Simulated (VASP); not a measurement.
Set up this calculation in VASP 6.6.1, as the native input.

```
Task                   : single point
Functional             : PBE
Dispersion             : D3(BJ)
Potentials or basis    : VASP PAW PBE potentials, release 64 (Si, B)
Cutoff                 : 420 eV
k mesh                 : 15 × 15 × 1
Occupations            : gaussian, width 0.1 eV
Spin                   : no spin polarisation
Dipole correction      : yes
Further INCAR settings : ALGO = Normal; EDIFF = 1e-06; NBANDS = 20; NELMDL = -8
```

The structure of Si2B lies in POSCAR:

```
Si2B
1.0
    3.1702650927     -0.0000000036      0.0000000000
   -1.5851325432      2.7455301088      0.0000000000
    0.0000000000      0.0000000000     37.8816948800
Si B
4 2
Direct
    0.3333333333      0.6666666667      0.2043440543
    0.6666666667      0.3333333333      0.2589714931
    0.6666666667      0.3333333333      0.3217839370
    0.0000000000      0.0000000000      0.3764113757
    0.0000000000      0.0000000000      0.2358651151
    0.3333333333      0.6666666667      0.3448903149
```

These files were run (other wordings do the same):

INCAR

```
SYSTEM = Si2B
PREC     = Accurate       ! precision mode
ENCUT    = 420            ! plane-wave cutoff, eV
EDIFF    = 1E-6           ! SCF threshold, eV
ISMEAR   = 0              ! smearing method
SIGMA    = 0.1            ! smearing width, eV
LREAL    = .False.        ! projectors in reciprocal space
LASPH    = .True.         ! aspherical terms in the spheres
NELM     = 120            ! most SCF steps
ALGO     = Normal         ! electronic algorithm
ISIF     = 2              ! what is computed and relaxed
LWAVE    = .False.        ! write WAVECAR
LCHARG   = .False.        ! write CHGCAR
LDIPOL   = .True.       
IDIPOL   = 3            
DIPOL    = 0.5 0.5 0.290
GGA      = PE             ! functional
IVDW     = 12             ! dispersion correction
NBANDS   = 20             ! bands
GGA_COMPAT= .False.      
NELMDL   = -8
```

KPOINTS

```
regular mesh
0
Gamma
  15 15 1
  0 0 0
```

Potentials or basis: VASP PAW PBE potentials, release 64 (Si, B).

Command:

```bash
$ cat potpaw_PBE.64/Si/POTCAR potpaw_PBE.64/B/POTCAR > POTCAR
$ mpirun -np 1 vasp_std > vasp.out
```

It gave:

```yaml
Largest_force: 0.018 eV/Å
Band_gap_on_the_k_mesh: zero (bands 11 and 12 overlap by 1.27 eV)
Dispersion_energy_per_atom: -0.260 eV
```

Wall time 4.7 min on 1 thread of AMD EPYC (Zen 4) (shared host), peak memory 0.41 GiB.
